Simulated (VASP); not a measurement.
Runs of VASP 6.6.1 on TaWC2. The structure is that of space group R-3m (No. 166), or close to it. The cells are those of the table. 

```tsv
level	potentials or basis	U	cell	gap on the mesh (eV)	pressure (GPa)	largest force (eV/Å)
LDA+U	VASP PAW LDA potentials, release 64 (W_sv, Ta_sv_GW, C)	Ta d U = 3.0 eV, W d U = 3.0 eV	a = 5.415 Å, angles 33.8°, 4 atoms	none	-8.2	0.07
LDA+U	VASP PAW LDA potentials, release 64 (W_sv, Ta_sv_GW, C)	Ta d U = 6.0 eV, W d U = 6.0 eV	a = 5.415 Å, angles 33.8°, 4 atoms	none	-0.5	0.05
PBE	VASP PAW PBE potentials, release 64 (W_sv, Ta_sv_GW, C)	-	a = 5.521 Å, angles 33.8°, 4 atoms	none	-19.5	0.02
LDA+U	VASP PAW LDA potentials, release 64 (W_sv, Ta_sv_GW, C)	Ta d U = 5.0 eV, W d U = 5.0 eV	a = 5.415 Å, angles 33.8°, 4 atoms	none	(a)	0.06
```

Alike in all rows: task single point; no spin polarisation; k mesh 10 × 10 × 10; cutoff (eV) 700; smearing fermi-dirac 0.05 eV.

Estimate the missing entries.

(a) -3.1.

Caveats: spin-orbit coupling is left out, which moves the levels of the heavy elements; an odd number of electrons without spin polarisation forces a metal; a magnetic or distorted state may lie lower; the cell stands under tension (at least some runs); U without spin polarisation on a metal has little footing (at least some runs); the U is typed as a test and isn't derived for this compound (at least some runs).

A k mesh can miss the band edges, and the runs leave out spin-orbit coupling on Ta, W.

A gap of «none» marks levels without a gap at the run's occupations.

Wall times with 4 atoms in the input: PBE single point, 11 min; LDA+U single point (3 runs), 5.9 to 22 min each. They ran on one MPI rank of various AMD EPYC and Intel Xeon processors. Launch command: `mpirun -np 1 vasp_std > vasp.out`. This isn't a like-for-like benchmark. The hosts were shared with other jobs.
